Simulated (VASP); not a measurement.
# MgNi5Te6 (P-3m1) in VASP: single point with PBE

Aim: the single point of MgNi5Te6 with PBE.

Program: VASP 6.6.1. These are calculated values, not measurements. Logs are shortened: lines on timing, memory, paths and dates and some standing lists are left out, and cuts for length are marked.

**1. The cell of the first run**

It takes space group P-3m1 (No. 164, trigonal). Conventional cell: a = 4.071 Å, b = 4.071 Å, c = 16.589 Å, α = 90.00°, β = 90.00°, γ = 120.00°. Within 3.9 Å of Mg (site symmetry -3m) lie 6 Te at 2.94 Å and 2 Ni at 3.00 Å. Within 3.5 Å of Ni (site symmetry 3m) lie 2 Ni at 2.62 to 2.68 Å and 6 Te at 2.67 to 2.69 Å. Ni (site symmetry 3m) has 6 Te at 2.65 to 2.74 Å and 1 Ni at 2.68 Å and 1 Mg at 3.00 Å within 3.5 Å. Within 3.5 Å of Ni (site symmetry -3m) lie 2 Ni at 2.62 Å and 6 Te at 2.70 Å. Within 3.6 Å of Te (site symmetry 3m) lie 3 Ni at 2.65 Å and 3 Mg at 2.94 Å and 3 Te at 3.53 Å. Te (site symmetry 3m) has 6 Ni at 2.69 to 2.70 Å and 6 Te at 3.48 to 3.54 Å within 3.6 Å. Te (site symmetry 3m) has 6 Ni at 2.67 to 2.74 Å and 6 Te at 3.48 to 3.53 Å within 3.6 Å.

**2. Single point, PBE, collinear spin, ferromagnetic start**

Input file INCAR:

```
SYSTEM = MgNi5Te6
PREC = Accurate ; ENCUT = 520
EDIFF = 1E-7 ; ISMEAR = 0
SIGMA = 0.1 ; LREAL = .False.
LASPH = .True. ; NELM = 150
ALGO = Normal ; ISIF = 2
LWAVE = .False. ; LCHARG = .False.
ISPIN = 2 ; MAGMOM = 0 2 2 2 2 2 0 0 0 0 0 0
LORBIT = 11 ; LMAXMIX = 4
GGA = PE ; NBANDS = 60
```

Input file KPOINTS:

```
regular mesh
0
Gamma
  6 6 1
  0 0 0
```

Input file POSCAR:

```
MgNi5Te6
1.0
    4.0708841000      0.0000000000      0.0000000000
   -2.0354421000      3.5254891000      0.0000000000
    0.0000000000      0.0000000000     16.5893664000
Mg Ni Te
1 5 6
Direct
    0.0000000000      0.0000000000      0.0000000000
    0.0000000000      0.0000000000      0.3418990000
    0.0000000000      0.0000000000      0.6581010000
    0.0000000000      0.0000000000      0.1806390000
    0.0000000000      0.0000000000      0.5000000000
    0.0000000000      0.0000000000      0.8193610000
    0.3333333000      0.6666667000      0.1067950000
    0.3333333000      0.6666667000      0.4201910000
    0.3333333000      0.6666667000      0.7347770000
    0.6666667000      0.3333333000      0.2652230000
    0.6666667000      0.3333333000      0.5798090000
    0.6666667000      0.3333333000      0.8932050000
```

Potentials or basis: VASP PAW PBE potentials, release 64 (Mg, Ni, Te).

Started as:

```sh
> cat potpaw_PBE.64/Mg/POTCAR potpaw_PBE.64/Ni/POTCAR potpaw_PBE.64/Te/POTCAR > POTCAR
> mpirun -np 1 vasp_std > vasp.out
```

OUTCAR:

```text
SYSTEM = MgNi5Te6
   PREC = Accurate
   ENCUT = 520
   EDIFF = 1E-7
   ISMEAR = 0
   LREAL = .False.
   LASPH = .True.
   NELM = 150
   ISIF = 2
   ISPIN = 2
   LORBIT = 11
   GGA = PE

 ion  position               nearest neighbor table
   1  0.000  0.000  0.000-   7 2.94  12 2.94  12 2.94   7 2.94  12 2.94   7 2.94   4 3.00   6 3.00

   2  0.000  0.000  0.342-   5 2.62  10 2.67  10 2.67  10 2.67   4 2.68   8 2.69   8 2.69   8 2.69

   3  0.000  0.000  0.658-   5 2.62   9 2.67   9 2.67   9 2.67   6 2.68  11 2.69  11 2.69  11 2.69
[... 7 lines left out ...]
   7  0.333  0.667  0.107-   4 2.65   4 2.65   4 2.65   1 2.94   1 2.94   1 2.94  10 3.53  10 3.53
                            10 3.53
   8  0.333  0.667  0.420-   2 2.69   2 2.69   2 2.69   5 2.70   5 2.70   5 2.70  10 3.48  10 3.48
                            10 3.48  11 3.54  11 3.54  11 3.54
   9  0.333  0.667  0.735-   3 2.67   3 2.67   3 2.67   6 2.74   6 2.74   6 2.74  11 3.48  11 3.48
                            11 3.48  12 3.53  12 3.53  12 3.53
  10  0.667  0.333  0.265-   2 2.67   2 2.67   2 2.67   4 2.74   4 2.74   4 2.74   8 3.48   8 3.48
                             8 3.48   7 3.53   7 3.53   7 3.53
  11  0.667  0.333  0.580-   3 2.69   3 2.69   3 2.69   5 2.70   5 2.70   5 2.70   9 3.48   9 3.48
                             9 3.48   8 3.54   8 3.54   8 3.54
  12  0.667  0.333  0.893-   6 2.65   6 2.65   6 2.65   1 2.94   1 2.94   1 2.94   9 3.53   9 3.53
                             9 3.53

  LATTYP: Found a hexagonal cell.
 ALAT       =     4.0708841000
 C/A-ratio  =     4.0751261870

  Lattice vectors:

 A1 = (   4.0708841000,   0.0000000000,   0.0000000000)
 A2 = (  -2.0354421000,   3.5254891000,   0.0000000000)
 A3 = (   0.0000000000,   0.0000000000,  16.5893664000)

Analysis of symmetry for initial positions (statically):
=====================================================================
 Subroutine PRICEL returns:
 Original cell was already a primitive cell.

 Routine SETGRP: Setting up the symmetry group for a
 hexagonal supercell.

 Subroutine GETGRP returns: Found 12 space group operations
 (whereof 12 operations were pure point group operations)
 out of a pool of 24 trial point group operations.

The static configuration has the point symmetry D_3d.

Analysis of symmetry for dynamics (positions and initial velocities):
=====================================================================
 Subroutine PRICEL returns:
 Original cell was already a primitive cell.

 Routine SETGRP: Setting up the symmetry group for a
 hexagonal supercell.

 Subroutine GETGRP returns: Found 12 space group operations
 (whereof 12 operations were pure point group operations)
 out of a pool of 24 trial point group operations.

The dynamic configuration has the point symmetry D_3d.

Analysis of structural, dynamic, and magnetic symmetry:
=====================================================================
 Subroutine PRICEL returns:
 Original cell was already a primitive cell.

 Routine SETGRP: Setting up the symmetry group for a
 hexagonal supercell.

 Subroutine GETGRP returns: Found 12 space group operations
 (whereof 12 operations were pure point group operations)
 out of a pool of 24 trial point group operations.

The overall configuration has the point symmetry D_3d.

 Subroutine INISYM returns: Found 12 space group operations
 (whereof 12 operations are pure point group operations),
 and found     1 'primitive' translations

----------------------------------------------------------------------------------------

                                     Primitive cell

  volume of cell :     238.0882

  direct lattice vectors                    reciprocal lattice vectors
     4.070884100  0.000000000  0.000000000     0.245646885  0.141824297  0.000000000
    -2.035442100  3.525489100  0.000000000     0.000000000  0.283648587  0.000000000
     0.000000000  0.000000000 16.589366400     0.000000000  0.000000000  0.060279578

  length of vectors
     4.070884100  4.070884171 16.589366400     0.283648591  0.283648587  0.060279578

  position of ions in fractional coordinates (direct lattice)
     0.000000000  0.000000000  0.000000000
     0.000000000  0.000000000  0.341899000
     0.000000000  0.000000000  0.658101000
     0.000000000  0.000000000  0.180639000
     0.000000000  0.000000000  0.500000000
     0.000000000  0.000000000  0.819361000
     0.333333300  0.666666700  0.106795000
     0.333333300  0.666666700  0.420191000
     0.333333300  0.666666700  0.734777000
     0.666666700  0.333333300  0.265223000
     0.666666700  0.333333300  0.579809000
     0.666666700  0.333333300  0.893205000

  ion indices of the primitive-cell ions
   primitive index   ion index
                 1           1
                 2           2
                 3           3
                 4           4
[... 36 lines left out ...]
            Coordinates               Weight
  0.000000  0.000000  0.000000      1.000000
  0.166667  0.000000  0.000000      6.000000
  0.333333 -0.000000  0.000000      6.000000
  0.500000 -0.000000  0.000000      3.000000
  0.166667  0.166667  0.000000      6.000000
  0.333333  0.166667  0.000000     12.000000
  0.333333  0.333333  0.000000      2.000000
   k-points           NKPTS =      7   k-points in BZ     NKDIM =      7   number of bands    NBANDS=     60
   number of dos      NEDOS =    301   number of ions     NIONS =     12
   total plane-waves  NPLWV = 113400
   dimension x,y,z NGX =    30 NGY =   30 NGZ =  126
   dimension x,y,z NGXF=    60 NGYF=   60 NGZF=  252
   ions per type =               1   5   6
   NGX,Y,Z   is equivalent  to a cutoff of  12.25, 12.25, 12.63 a.u.
   NGXF,Y,Z  is equivalent  to a cutoff of  24.50, 24.50, 25.25 a.u.
 SYSTEM =  MgNi5Te6
   PREC   = accura    normal or accurate (medium, high low for compatibility)
   ISTART =      0    job   : 0-new  1-cont  2-samecut
   ICHARG =      2    charge: 1-file 2-atom 10-const
   ISPIN  =      2    spin polarized calculation?
   LNONCOLLINEAR =      F non collinear calculations
   LSORBIT =      F    spin-orbit coupling
   LASPH  =      T    aspherical Exc in radial PAW
   ENCUT  =  520.0 eV  38.22 Ry    6.18 a.u.   7.57  7.57 30.85*2*pi/ulx,y,z
   NELM   =    150;   NELMIN=  2; NELMDL= -5     # of ELM steps
   EDIFF  = 0.1E-06   stopping-criterion for ELM
   LREAL  =      F    real-space projection
   EDIFFG = 0.1E-05   stopping-criterion for IOM
   NSW    =      0    number of steps for IOM
   IBRION =     -1    ionic relax: 0-MD 1-quasi-New 2-CG
   NFREE  =      0    steps in history (QN), initial steepest desc. (CG)
   ISIF   =      2    stress and relaxation
   ISYM   =      2    0-nonsym 1-usesym 2-fastsym
   POTIM  = 0.5000    time-step for ionic-motion
   TEBEG  =    0.0;   TEEND  =   0.0 temperature during run
   PSTRESS=    0.0 pullay stress
   NELECT =      88.0000    total number of electrons
   NUPDOWN=      -1.0000    fix difference up-down
   EMIN   =  10.00;   EMAX   =-10.00  energy-range for DOS
   EFERMI =   0.00;   METHOD = LEGACY
   ISMEAR =     0;   SIGMA  =   0.10  broadening in eV -4-tet -1-fermi 0-gaus
   EFERMI_NEDOS =   21; number of points for ismear=-14 and -15
   IALGO  =     38    algorithm
   IMIX   =      4    mixing-type and parameters
     AMIX     =   0.40;   BMIX     =  1.00
     AMIX_MAG =   1.60;   BMIX_MAG =  1.00
  volume/ion in A,a.u.               =      19.84       133.89
  Fermi-wavevector in a.u.,A,eV,Ry     =   1.174870  2.220182 18.780382  1.380319
  Thomas-Fermi vector in A             =   2.311260
   LORBIT       =     11    0 simple, 1 ext, 2 COOP (PROOUT), +10 PAW based schemes
   GGA     = PE    functional components
   LHFCALC =     F    Hartree Fock is set to
   AEXX    =    0.0000 exact exchange contribution
   IVDW    =     0    specifies the selected vdW correction
   LEPSILON=     F    determine dielectric tensor
   LRPA    =     F    only Hartree local field effects (RPA)
 spin polarized calculation
 Gauss-broadening in eV      SIGMA  =   0.10
  energy-cutoff  :      520.00
  volume of cell :      238.09
 maximum number of plane-waves:      6437
   NGX = 15   NGY = 15   NGZ = 61

 number of electron      87.9999945 magnetization       0.0000038

 number of electron      87.9999945 magnetization      -0.0000142

 Free energy of the ion-electron system (eV)
  ---------------------------------------------------
  ext. energy  EPLUGINS =         0.00000000
  ---------------------------------------------------
  free energy    TOTEN  =       -50.67169491 eV

  energy without entropy =      -50.63127396  energy(sigma->0) =      -50.65148444

 E-fermi :   8.5472     XC(G=0): -10.7380

 val. band max:        8.5340399171   @ k =   0.3333  -0.0000   0.0000
 cond. band min:       8.5631765248   @ k =   0.5000  -0.0000   0.0000
 fundamental gap:      0.0291366078
 Fermi energy:         8.5471682313

 spin component 1

 k-point     1 :       0.0000    0.0000    0.0000
  band No.  band energies     occupation
      1      -5.4361      1.00000
      2      -5.0278      1.00000
      3      -4.5258      1.00000
      4      -3.6852      1.00000
      5      -3.2452      1.00000
      6      -2.4151      1.00000
[... 402 lines left out ...]
     55      13.8841      0.00000
     56      14.0975      0.00000
 Fermi energy:         8.5471682313

 spin component 2

 k-point     1 :       0.0000    0.0000    0.0000
  band No.  band energies     occupation
      1      -5.4362      1.00000
      2      -5.0278      1.00000
      3      -4.5258      1.00000
      4      -3.6851      1.00000
      5      -3.2451      1.00000
      6      -2.4151      1.00000
[... 402 lines left out ...]
     55      13.8841      0.00000
     56      14.0975      0.00000
 [bands above 56 left out]

------------------------ aborting loop because EDIFF is reached ----------------------------------------

  FORCE on cell =-STRESS in cart. coord.  units (eV):
  Direction    XX          YY          ZZ          XY          YZ          ZX
  --------------------------------------------------------------------------------------
  -------------------------------------------------------------------------------------
  Total       -0.1669615     -0.1669615      0.2267732      0.0000000      0.0000000      0.0000000
  in kB       -1.1235414     -1.1235415      1.5260348      0.0000000      0.0000000      0.0000000
  external PRESSURE =      -0.2403494 kB  Pullay stress =       0.0000000 kB

 VOLUME and BASIS-vectors are now :
 -----------------------------------------------------------------------------
  energy-cutoff  :      520.00
  volume of cell :      238.09
      direct lattice vectors                 reciprocal lattice vectors
     4.070884100  0.000000000  0.000000000     0.245646885  0.141824297  0.000000000
    -2.035442100  3.525489100  0.000000000     0.000000000  0.283648587  0.000000000
     0.000000000  0.000000000 16.589366400     0.000000000  0.000000000  0.060279578

 POSITION                                       TOTAL-FORCE (eV/Angst)
 -----------------------------------------------------------------------------------
      0.00000      0.00000      0.00000        -0.000000      0.000000      0.000000
      0.00000      0.00000      5.67189        -0.000000      0.000000      0.033599
      0.00000      0.00000     10.91748        -0.000000     -0.000000     -0.033599
      0.00000      0.00000      2.99669        -0.000000      0.000000     -0.061337
      0.00000      0.00000      8.29468        -0.000000      0.000000      0.000000
      0.00000      0.00000     13.59268        -0.000000     -0.000000      0.061337
     -0.00000      2.35033      1.77166         0.000000     -0.000000      0.040242
     -0.00000      2.35033      6.97070         0.000000      0.000000     -0.019002
     -0.00000      2.35033     12.18948        -0.000000     -0.000000     -0.025211
      2.03544      1.17516      4.39988        -0.000000      0.000000      0.025211
      2.03544      1.17516      9.61866        -0.000000      0.000000      0.019002
      2.03544      1.17516     14.81771         0.000000      0.000000     -0.040242
 -----------------------------------------------------------------------------------
    total drift:                                0.000000     -0.000000      0.000000

  FREE ENERGIE OF THE ION-ELECTRON SYSTEM (eV)
  ---------------------------------------------------
  free  energy   TOTEN  =       -50.6716949081 eV

  energy  without entropy=      -50.6312739632  energy(sigma->0) =      -50.65148444

 total charge

# of ion       s       p       d       tot
------------------------------------------
    1        0.166   0.122   0.029   0.317
    2        0.397   0.407   8.442   9.246
    3        0.397   0.407   8.442   9.246
    4        0.376   0.384   8.448   9.208
    5        0.389   0.381   8.464   9.234
    6        0.376   0.384   8.448   9.208
    7        1.363   2.007   0.055   3.425
    8        1.388   1.856   0.086   3.330
    9        1.401   1.833   0.085   3.319
   10        1.401   1.833   0.085   3.319
   11        1.388   1.856   0.086   3.330
   12        1.363   2.007   0.055   3.425
--------------------------------------------------
tot         10.403  13.479  42.724  66.607

 magnetization (x)

# of ion       s       p       d       tot
------------------------------------------
    1        0.000   0.000   0.000   0.000
    2        0.000  -0.000   0.000   0.000
    3        0.000  -0.000   0.000   0.000
    4       -0.000  -0.000  -0.000  -0.000
    5       -0.000  -0.000  -0.000  -0.000
    6       -0.000  -0.000  -0.000  -0.000
    7       -0.000  -0.000   0.000  -0.000
    8        0.000  -0.000  -0.000  -0.000
    9       -0.000   0.000   0.000   0.000
   10       -0.000   0.000   0.000   0.000
   11        0.000  -0.000  -0.000  -0.000
   12       -0.000  -0.000   0.000  -0.000
--------------------------------------------------
tot         -0.000  -0.000  -0.000  -0.000
```

It took 11 min on 1 thread of Intel Xeon Platinum 8375C at 2.90GHz (Ice Lake), shared host; peak memory 0.5 GiB.

What came out:

* Free energy: -50.6717 eV
* Pressure: 0.0 GPa
* Largest force: 0.061 eV/Å
* Band gap on the k mesh: zero (filled and empty bands overlap)
* Net moment: 0.00 μB per cell
* Valence electrons inside the program's atomic spheres: Mg 0.32; Ni 9.25, 9.21, 9.23 (each value once); Te 3.42, 3.33, 3.32 (each value once)

Forces in eV/Å, atoms in the order of the input:
```
Mg   0.000  0.000  0.000
Ni   0.000  0.000  0.034
Ni   0.000  0.000 -0.034
Ni   0.000  0.000 -0.061
Ni   0.000  0.000  0.000
Ni   0.000  0.000  0.061
Te   0.000  0.000  0.040
Te   0.000  0.000 -0.019
Te   0.000  0.000 -0.025
Te   0.000  0.000  0.025
Te   0.000  0.000  0.019
Te   0.000  0.000 -0.040
```

Stress tensor (GPa, compression positive):
```
-0.11  0.00  0.00
 0.00 -0.11  0.00
 0.00  0.00  0.15
```

Levels at points of the mesh, in eV from the Fermi level:
Spin up:
```tsv
k point	band 41	band 42	band 43	band 44	band 45	band 46	band 47	band 48
(0.00, 0.00, 0.00)	0.16	0.16	0.54	0.54	0.91	0.91	0.93	1.04
(0.50, 0.00, 0.00)	-0.91	-0.83	-0.45	-0.19	0.02	0.45	0.66	0.77
```
Spin down:
```
           k point  band 41  band 42  band 43  band 44  band 45  band 46  band 47  band 48
(0.00, 0.00, 0.00)     0.16     0.16     0.54     0.54     0.91     0.91     0.93     1.04
(0.50, 0.00, 0.00)    -0.91    -0.83    -0.45    -0.19     0.02     0.45     0.66     0.77
```

Caveat: the k points lie up to 0.38 Å⁻¹ apart, too coarse for converged energies and pressures of a metal; spin-orbit coupling is left out, which moves the levels of the heavy elements.
